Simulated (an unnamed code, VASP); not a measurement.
# One calculation of Cu, two programs

```
Cu
1.0
     0.00000    1.83628    1.83628
     1.83628    0.00000    1.83628
     1.83628    1.83628    0.00000
Cu
1
Direct
  0.00000 0.00000 0.00000
```

Alike in both runs: task relaxation of cell and atoms; functional RPBE; k mesh 16 × 16 × 16; occupations fermi-dirac, width 0.15 eV; no spin polarisation.

|  | VASP | unnamed code |
| --- | --- | --- |
| version | VASP 6.6.1 | unnamed code |
| potentials or method | VASP PAW PBE potentials, release 64 (Cu) | scalar-relativistic, plane waves, PAW |
| plane-wave cutoff (eV) | 600 | 420 |
| valence electrons in the cell | 11 | 19 |

|  | VASP | unnamed code | unnamed code less VASP |
| --- | --- | --- | --- |
| gap on the k mesh at the Fermi level, each at its own relaxed structure (eV) | none | none | - |
| relaxed volume (Å³/atom) | 12.46 | 12.38 | -0.080 |
| relaxed length of the cell vector where the two differ most in proportion (Å) | 2.602 | 2.597 | -0.0056 |

VASP's potentials were made for PBE, not for RPBE. A gap of «none» marks a metal or a gap that the smearing closes. VASP's potentials hold 11 valence electrons a cell and the unnamed code's 19, so a difference there can come from the potentials and not from the codes.

Cost of the runs:

- unnamed code: 5.1 s of wall time on 3 threads of an Intel Xeon at 2.6 GHz (Ice Lake), started by `dft run input.yaml --threads 3 --pin off --max-ram 6144MiB --backend cpu --events-out ev --progress --plain --runs-dir out`.

Each run was timed once on a host shared with other jobs, which can slow it. The unnamed code's time covers its whole relaxation, of 3 steps. The unnamed code was a development build. These times show the scale of the cost.
